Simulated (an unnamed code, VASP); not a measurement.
# Two plane-wave programs on InGaN2

Contents of INCAR:

```
SYSTEM = InGaN2
PREC = Accurate ; ENCUT = 600
EDIFF = 1E-6 ; ISMEAR = 0
SIGMA = 0.1 ; LREAL = .FALSE.
LASPH = .TRUE. ; NELM = 120
ALGO = Normal ; ISIF = 2
LWAVE = .FALSE. ; LCHARG = .TRUE.
GGA = PS ; LELF = .TRUE.
LVHAR = .TRUE. ; NBANDS = 46
GGA_COMPAT = .FALSE.
```

KPOINTS

```
Automatic mesh
0
G
  6 6 2
  0 0 0
```

Contents of POSCAR:

```
InGaN2
1.0
    3.3670000000      0.0000000000      0.0000000000
   -1.6835000000      2.9159075345      0.0000000000
    0.0000000000      0.0000000000     10.8880000000
In Ga N
2 2 4
Direct
    0.3333333300      0.6666666700      0.0000000000
    0.6666666700      0.3333333300      0.2500000000
    0.3333333300      0.6666666700      0.5000000000
    0.6666666700      0.3333333300      0.7500000000
    0.3333333300      0.6666666700      0.1885000000
    0.3333333300      0.6666666700      0.6885000000
    0.6666666700      0.3333333300      0.4385000000
    0.6666666700      0.3333333300      0.9385000000
```

Input for the unnamed code:

```yaml
crystal:
  lattice:
    - [3.367, 0.0, 0.0]
    - [-1.6835, 2.9159075345, 0.0]
    - [0.0, 0.0, 10.888]
  atoms:
    - { symbol: In, position: [0.33333333, 0.66666667, 0.0] }
    - { symbol: Ga, position: [0.33333333, 0.66666667, 0.5] }
    - { symbol: In, position: [0.66666667, 0.33333333, 0.25] }
    - { symbol: Ga, position: [0.66666667, 0.33333333, 0.75] }
    - { symbol: "N", position: [0.33333333, 0.66666667, 0.1885] }
    - { symbol: "N", position: [0.33333333, 0.66666667, 0.6885] }
    - { symbol: "N", position: [0.66666667, 0.33333333, 0.4385] }
    - { symbol: "N", position: [0.66666667, 0.33333333, 0.9385] }
basis:
  ecutwfc: 420
kpoints:
  mp_grid: { grid: [6, 6, 2] }
hamiltonian:
  xc: pbesol
  pseudopotentials: { kind: paw, paw: { folder: soft_1 } }
scf:
  occupations: { method: gaussian, width: 0.1 }
output:
  forces: true
  stress: true
  eigenvalues: true
```

Alike in both runs: task single point; functional PBEsol; k mesh 6 × 6 × 2; occupations gaussian, width 0.1 eV; no spin polarisation.

```csv
,VASP,unnamed code
version,VASP 6.6.1,unnamed code
potentials or method,"VASP PAW PBE potentials, release 64 (In_d, Ga_d, N)","scalar-relativistic, plane waves, PAW"
plane-wave cutoff (eV),600,420
valence electrons in the cell,72,72
```

The unnamed code gave:

* gap on the k mesh at the Fermi level (eV): 0.31
* least direct gap on the mesh (eV): 0.31
* pressure (GPa): 3.2
* rms of the force components (eV/Å): 0.707

What did VASP give for the same quantities?

gap on the k mesh at the Fermi level (eV): 0.31; least direct gap on the mesh (eV): 0.31; pressure (GPa): 3.1; rms of the force components (eV/Å): 0.710.

VASP's potentials were made for PBE, not for PBEsol, and the unnamed code warns of the same on its side.

Cost of the runs:

|  | unnamed code | VASP |
| --- | --- | --- |
| wall time | 1 s | not given |
| run on | 4 threads | 1 core |
| processor | Intel Xeon 6975P-C (Granite Rapids) | Intel Xeon Platinum 8375C (Ice Lake) |
| launch command | `dft run input.yaml --threads 4 --pin off --max-ram 12288MiB --backend cpu --events-out ev --progress --plain --runs-dir out` | `mpirun -np 1 vasp_std > vasp.out` |

Each run was timed once on a host shared with other jobs, which can slow it. A time includes anything else that the run computed. The unnamed code was a development build.
